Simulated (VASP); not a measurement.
**Tl: single point with r2SCAN**

The system is Tl.

```xyz
1
Lattice="0.0000 2.5069 2.5069 2.5069 0.0000 2.5069 2.5069 2.5069 0.0000" Properties=species:S:1:pos:R:3 pbc="T T T"
Tl    0.0000    0.0000    0.0000
```

This isn't the form of Tl at room conditions, which is hcp.

| Item | Value |
| --- | --- |
| Program | VASP 6.6.1 |
| Task | single point |
| Functional | r2SCAN |
| Potentials or basis | VASP PAW PBE potentials, release 64 (Tl_d) |
| Cutoff | 520 eV |
| k mesh | 12 × 12 × 12 |
| Occupations | fermi-dirac, width 0.1 eV |
| Spin | no spin polarisation |

```json
{"Pressure": "-1.5 GPa", "Band gap on the k mesh": "zero (an odd number of electrons rules out a gap without spin polarisation)"}
```

Levels at points of the mesh, in eV from the Fermi level:
```
           k point  band 3  band 4  band 5  band 6  band 7  band 8  band 9  band 10
(0.00, 0.00, 0.00)  -12.03  -11.81  -11.81   -9.77    9.78    9.78    9.78    11.48
(0.50, 0.00, 0.00)  -12.02  -11.60  -11.60   -5.59   -2.53    7.84    7.84    10.88
(0.50, 0.50, 0.00)  -11.62  -11.55  -11.55   -4.03   -1.54    4.02    4.02     7.54
```

Run time: 120 s on 1 thread of AMD EPYC 9755 128-Core Processor, with other jobs on the host, peak memory 0.15 GiB.

Caveat: the PAW data sets were made with another functional, which shifts forces and pressure a little; spin-orbit coupling is left out, which moves the levels of the heavy elements.
